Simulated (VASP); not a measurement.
# BaZrO3 (Pm-3m) in VASP: single point with LDA

Aim: the single point of BaZrO3 with LDA.

Program: VASP 6.6.1. These are calculated values, not measurements. Logs are shortened: lines on timing, memory, paths and dates and some standing lists are left out, and cuts for length are marked.

## (1) The cell of the first run

Symmetry: Pm-3m, No. 221, cubic system. The conventional cell has a = 4.191 Å, b = 4.191 Å, c = 4.191 Å, α = 90.00°, β = 90.00°, γ = 90.00°. Within 3.9 Å of Ba (site symmetry m-3m) lie 12 O at 2.96 Å and 8 Zr at 3.63 Å. Zr (site symmetry m-3m) has 6 O at 2.10 Å within 2.8 Å. Within 2.8 Å of O (site symmetry 4/mmm) lie 2 Zr at 2.10 Å.

## (2) Single point, LDA

The input, INCAR:

```
PREC = Accurate
ENCUT = 600
EDIFF = 1E-6
ISMEAR = -1
SIGMA = 0.05
LREAL = False
LASPH = True
NELM = 120
ALGO = Normal
ISIF = 2
LWAVE = False
LCHARG = False
GGA = CA
NBANDS = 28
GGA_COMPAT = False
```

The input, KPOINTS:

```
Automatic mesh
0
Gamma
  4 4 4
```

The input, POSCAR:

```
BaZrO3
1.0
    4.1913400000      0.0000000000      0.0000000000
    0.0000000000      4.1913400000      0.0000000000
    0.0000000000      0.0000000000      4.1913400000
Ba Zr O
1 1 3
Direct
    0.0000000000      0.0000000000      0.0000000000
    0.5000000000      0.5000000000      0.5000000000
    0.0000000000      0.5000000000      0.5000000000
    0.5000000000      0.0000000000      0.5000000000
    0.5000000000      0.5000000000      0.0000000000
```

Potentials or basis: VASP PAW LDA potentials, release 64 (Ba_sv, Zr_sv, O).

Command:

```bash
$ cat potpaw_LDA.64/Ba_sv/POTCAR potpaw_LDA.64/Zr_sv/POTCAR potpaw_LDA.64/O/POTCAR > POTCAR
$ mpirun -np 1 vasp_std > vasp.out
```

OUTCAR:

```text
PREC = Accurate
   ENCUT = 600
   EDIFF = 1E-6
   ISMEAR = -1
   LREAL = False
   LASPH = True
   NELM = 120
   ISIF = 2
   GGA = CA

 ion  position               nearest neighbor table
   1  0.000  0.000  0.000-   3 2.96   4 2.96   5 2.96   3 2.96   4 2.96   3 2.96   5 2.96   3 2.96
                             4 2.96   5 2.96   4 2.96   5 2.96   2 3.63   2 3.63   2 3.63   2 3.63
   2  0.500  0.500  0.500-   3 2.10   4 2.10   5 2.10   5 2.10   4 2.10   3 2.10   1 3.63   1 3.63
                             1 3.63   1 3.63   1 3.63   1 3.63   1 3.63   1 3.63
   3  0.000  0.500  0.500-   2 2.10   2 2.10   1 2.96   1 2.96   1 2.96   1 2.96
   4  0.500  0.000  0.500-   2 2.10   2 2.10   1 2.96   1 2.96   1 2.96   1 2.96
   5  0.500  0.500  0.000-   2 2.10   2 2.10   1 2.96   1 2.96   1 2.96   1 2.96

  LATTYP: Found a simple cubic cell.
 ALAT       =     4.1913400000

  Lattice vectors:

 A1 = (   4.1913400000,   0.0000000000,   0.0000000000)
 A2 = (   0.0000000000,   4.1913400000,   0.0000000000)
 A3 = (   0.0000000000,   0.0000000000,   4.1913400000)

Analysis of symmetry for initial positions (statically):
=====================================================================
 Subroutine PRICEL returns:
 Original cell was already a primitive cell.

 Routine SETGRP: Setting up the symmetry group for a
 simple cubic supercell.

 Subroutine GETGRP returns: Found 48 space group operations
 (whereof 48 operations were pure point group operations)
 out of a pool of 48 trial point group operations.

The static configuration has the point symmetry O_h .

Analysis of symmetry for dynamics (positions and initial velocities):
=====================================================================
 Subroutine PRICEL returns:
 Original cell was already a primitive cell.

 Routine SETGRP: Setting up the symmetry group for a
 simple cubic supercell.

 Subroutine GETGRP returns: Found 48 space group operations
 (whereof 48 operations were pure point group operations)
 out of a pool of 48 trial point group operations.

The dynamic configuration has the point symmetry O_h .

 Subroutine INISYM returns: Found 48 space group operations
 (whereof 48 operations are pure point group operations),
 and found     1 'primitive' translations

----------------------------------------------------------------------------------------

                                     Primitive cell

  volume of cell :      73.6307

  direct lattice vectors                    reciprocal lattice vectors
     4.191340000  0.000000000  0.000000000     0.238587182  0.000000000  0.000000000
     0.000000000  4.191340000  0.000000000     0.000000000  0.238587182  0.000000000
     0.000000000  0.000000000  4.191340000     0.000000000  0.000000000  0.238587182

  length of vectors
     4.191340000  4.191340000  4.191340000     0.238587182  0.238587182  0.238587182

  position of ions in fractional coordinates (direct lattice)
     0.000000000  0.000000000  0.000000000
     0.500000000  0.500000000  0.500000000
     0.000000000  0.500000000  0.500000000
     0.500000000  0.000000000  0.500000000
     0.500000000  0.500000000  0.000000000

  ion indices of the primitive-cell ions
   primitive index   ion index
                 1           1
                 2           2
                 3           3
                 4           4
                 5           5

----------------------------------------------------------------------------------------

 KPOINTS: Automatic mesh

Automatic generation of k-mesh.
 Grid dimensions read from file:
 generate k-points for:    4    4    4

 Generating k-lattice:

  Cartesian coordinates                     Fractional coordinates (reciprocal lattice)
     0.059646796  0.000000000  0.000000000     0.250000000  0.000000000  0.000000000
     0.000000000  0.059646796  0.000000000     0.000000000  0.250000000  0.000000000
     0.000000000  0.000000000  0.059646796     0.000000000  0.000000000  0.250000000

  Length of vectors
     0.059646796  0.059646796  0.059646796

  Shift w.r.t. Gamma in fractional coordinates (k-lattice)
     0.000000000  0.000000000  0.000000000

 Subroutine IBZKPT returns following result:
 ===========================================

 Found     10 irreducible k-points:

 Following reciprocal coordinates:
            Coordinates               Weight
  0.000000  0.000000  0.000000      1.000000
  0.250000  0.000000  0.000000      6.000000
  0.500000  0.000000  0.000000      3.000000
  0.250000  0.250000  0.000000     12.000000
  0.500000  0.250000  0.000000     12.000000
  0.500000  0.500000  0.000000      3.000000
  0.250000  0.250000  0.250000      8.000000
  0.500000  0.250000  0.250000     12.000000
  0.500000  0.500000  0.250000      6.000000
  0.500000  0.500000  0.500000      1.000000
   k-points           NKPTS =     10   k-points in BZ     NKDIM =     10   number of bands    NBANDS=     28
   number of dos      NEDOS =    301   number of ions     NIONS =      5
   total plane-waves  NPLWV =  46656
   dimension x,y,z NGX =    36 NGY =   36 NGZ =   36
   dimension x,y,z NGXF=    72 NGYF=   72 NGZF=   72
   ions per type =               1   1   3
   NGX,Y,Z   is equivalent  to a cutoff of  14.28, 14.28, 14.28 a.u.
   NGXF,Y,Z  is equivalent  to a cutoff of  28.56, 28.56, 28.56 a.u.
 SYSTEM =  unknown system
   PREC   = accura    normal or accurate (medium, high low for compatibility)
   ISTART =      0    job   : 0-new  1-cont  2-samecut
   ICHARG =      2    charge: 1-file 2-atom 10-const
   ISPIN  =      1    spin polarized calculation?
   LNONCOLLINEAR =      F non collinear calculations
   LSORBIT =      F    spin-orbit coupling
   LASPH  =      T    aspherical Exc in radial PAW
   ENCUT  =  600.0 eV  44.10 Ry    6.64 a.u.   8.37  8.37  8.37*2*pi/ulx,y,z
   NELM   =    120;   NELMIN=  2; NELMDL= -5     # of ELM steps
   EDIFF  = 0.1E-05   stopping-criterion for ELM
   LREAL  =      F    real-space projection
   EDIFFG = 0.1E-04   stopping-criterion for IOM
   NSW    =      0    number of steps for IOM
   IBRION =     -1    ionic relax: 0-MD 1-quasi-New 2-CG
   NFREE  =      0    steps in history (QN), initial steepest desc. (CG)
   ISIF   =      2    stress and relaxation
   ISYM   =      2    0-nonsym 1-usesym 2-fastsym
   POTIM  = 0.5000    time-step for ionic-motion
   TEBEG  =    0.0;   TEEND  =   0.0 temperature during run
   PSTRESS=    0.0 pullay stress
   NELECT =      40.0000    total number of electrons
   NUPDOWN=      -1.0000    fix difference up-down
   EMIN   =  10.00;   EMAX   =-10.00  energy-range for DOS
   EFERMI =   0.00;   METHOD = LEGACY
   ISMEAR =    -1;   SIGMA  =   0.05  broadening in eV -4-tet -1-fermi 0-gaus
   EFERMI_NEDOS =   21; number of points for ismear=-14 and -15
   IALGO  =     38    algorithm
   IMIX   =      4    mixing-type and parameters
     AMIX     =   0.40;   BMIX     =  1.00
     AMIX_MAG =   1.60;   BMIX_MAG =  1.00
  volume/ion in A,a.u.               =      14.73        99.38
  Fermi-wavevector in a.u.,A,eV,Ry     =   1.335802  2.524299 24.277770  1.784366
  Thomas-Fermi vector in A             =   2.464478
   LORBIT       =      0    0 simple, 1 ext, 2 COOP (PROOUT), +10 PAW based schemes
   GGA     = CA    functional components
   LHFCALC =     F    Hartree Fock is set to
   AEXX    =    0.0000 exact exchange contribution
   IVDW    =     0    specifies the selected vdW correction
   LEPSILON=     F    determine dielectric tensor
   LRPA    =     F    only Hartree local field effects (RPA)
 non-spin polarized calculation
  energy-cutoff  :      600.00
  volume of cell :       73.63
 maximum number of plane-waves:      2517
 NGX is ok and might be reduce to    36
   NGX = 17   NGY = 17   NGZ = 17

 number of electron      40.0000010 magnetization

 Free energy of the ion-electron system (eV)
  ---------------------------------------------------
  ext. energy  EPLUGINS =         0.00000000
  ---------------------------------------------------
  free energy    TOTEN  =       -45.71940937 eV

  energy without entropy =      -45.71940937  energy(sigma->0) =      -45.71940937

 E-fermi :   4.5997     XC(G=0): -11.2379

 val. band max:        3.4710184516   @ k =   0.5000   0.5000   0.5000
 cond. band min:       6.5353127541   @ k =   0.0000   0.0000   0.0000
 fundamental gap:      3.0642943025
 Fermi energy:         4.5997178081

 k-point     1 :       0.0000    0.0000    0.0000
  band No.  band energies     occupation
      1     -43.1991      2.00000
      2     -21.6631      2.00000
      3     -21.5368      2.00000
      4     -21.5368      2.00000
      5     -21.5368      2.00000
      6     -12.5863      2.00000
[... 20 lines left out ...]
     27      10.9589      0.00000
     28      10.9589      0.00000

 k-point     2 :       0.2500    0.0000    0.0000
  band No.  band energies     occupation
      1     -43.1974      2.00000
      2     -21.8179      2.00000
      3     -21.5331      2.00000
      4     -21.5331      2.00000
      5     -21.4749      2.00000
      6     -12.6487      2.00000
[... 20 lines left out ...]
     27      10.9600      0.00000
     28      11.3373      0.00000

 k-point     3 :       0.5000    0.0000    0.0000
  band No.  band energies     occupation
      1     -43.1957      2.00000
      2     -21.9428      2.00000
      3     -21.5293      2.00000
      4     -21.5293      2.00000
      5     -21.4362      2.00000
      6     -12.7759      2.00000
[... 20 lines left out ...]
     27      10.9449      0.00000
     28      11.9612      0.00000

 k-point     4 :       0.2500    0.2500    0.0000
  band No.  band energies     occupation
      1     -43.1957      2.00000
      2     -21.8062      2.00000
      3     -21.6600      2.00000
      4     -21.5295      2.00000
      5     -21.4591      2.00000
      6     -12.5284      2.00000
[... 144 lines left out ...]
     27      11.0361      0.00000
     28      12.2291      0.00000

 k-point     9 :       0.5000    0.5000    0.2500
  band No.  band energies     occupation
      1     -43.1906      2.00000
      2     -21.7725      2.00000
      3     -21.7725      2.00000
      4     -21.6484      2.00000
      5     -21.5467      2.00000
      6     -11.8974      2.00000
[... 20 lines left out ...]
     27      11.5441      0.00000
     28      12.8990      0.00000

 k-point    10 :       0.5000    0.5000    0.5000
  band No.  band energies     occupation
      1     -43.1890      2.00000
      2     -21.7674      2.00000
      3     -21.7674      2.00000
      4     -21.7674      2.00000
      5     -21.5276      2.00000
      6     -11.3257      2.00000
[... 20 lines left out ...]
     27      12.6442      0.00000
     28      12.6442      0.00000

------------------------ aborting loop because EDIFF is reached ----------------------------------------

  FORCE on cell =-STRESS in cart. coord.  units (eV):
  Direction    XX          YY          ZZ          XY          YZ          ZX
  --------------------------------------------------------------------------------------
  -------------------------------------------------------------------------------------
  Total       -1.8243251     -1.8243251     -1.8243251      0.0000000      0.0000000     -0.0000000
  in kB      -39.6966751    -39.6966751    -39.6966751      0.0000000      0.0000000     -0.0000000
  external PRESSURE =     -39.6966751 kB  Pullay stress =       0.0000000 kB

 VOLUME and BASIS-vectors are now :
 -----------------------------------------------------------------------------
  energy-cutoff  :      600.00
  volume of cell :       73.63
      direct lattice vectors                 reciprocal lattice vectors
     4.191340000  0.000000000  0.000000000     0.238587182  0.000000000  0.000000000
     0.000000000  4.191340000  0.000000000     0.000000000  0.238587182  0.000000000
     0.000000000  0.000000000  4.191340000     0.000000000  0.000000000  0.238587182

 POSITION                                       TOTAL-FORCE (eV/Angst)
 -----------------------------------------------------------------------------------
      0.00000      0.00000      0.00000         0.000000      0.000000      0.000000
      2.09567      2.09567      2.09567         0.000000      0.000000      0.000000
      0.00000      2.09567      2.09567         0.000000      0.000000      0.000000
      2.09567      0.00000      2.09567         0.000000      0.000000      0.000000
      2.09567      2.09567      0.00000         0.000000      0.000000      0.000000
 -----------------------------------------------------------------------------------
    total drift:                                0.000000      0.000000      0.000000

  FREE ENERGIE OF THE ION-ELECTRON SYSTEM (eV)
  ---------------------------------------------------
  free  energy   TOTEN  =       -45.7194093703 eV

  energy  without entropy=      -45.7194093703  energy(sigma->0) =      -45.71940937
```

Wall time 21 s (1 thread of Intel Xeon Platinum 8259CL at 2.50GHz (Skylake/Cascade Lake), shared host); peak memory 0.18 GiB.

What came out:

| Quantity | Value |
| --- | --- |
| Free energy | -45.7194 eV |
| Pressure | -4.0 GPa |
| Band gap on the k mesh | 3.06 eV (least direct gap 3.28 eV) |

Levels at points of the mesh, in eV from the valence-band top:
| k point | band 16 | band 17 | band 18 | band 19 | band 20 | band 21 | band 22 | band 23 | band 24 | band 25 |
| --- | --- | --- | --- | --- | --- | --- | --- | --- | --- | --- |
| (0.00, 0.00, 0.00) | -1.00 | -1.00 | -0.22 | -0.22 | -0.22 | 3.06 | 3.06 | 3.06 | 4.51 | 4.51 |
| (0.50, 0.00, 0.00) | -1.77 | -1.77 | -1.73 | -0.45 | -0.45 | 3.52 | 5.65 | 5.65 | 6.33 | 6.58 |
| (0.50, 0.50, 0.00) | -2.46 | -0.93 | -0.93 | -0.79 | -0.08 | 5.62 | 5.62 | 6.39 | 6.47 | 7.64 |
| (0.50, 0.50, 0.50) | -2.56 | -2.56 | 0.00 | 0.00 | 0.00 | 5.91 | 5.91 | 5.91 | 6.96 | 6.96 |

Caveat: the cell stands under tension; spin-orbit coupling is left out, which moves the levels of the heavy elements. A k mesh can miss the band edges.
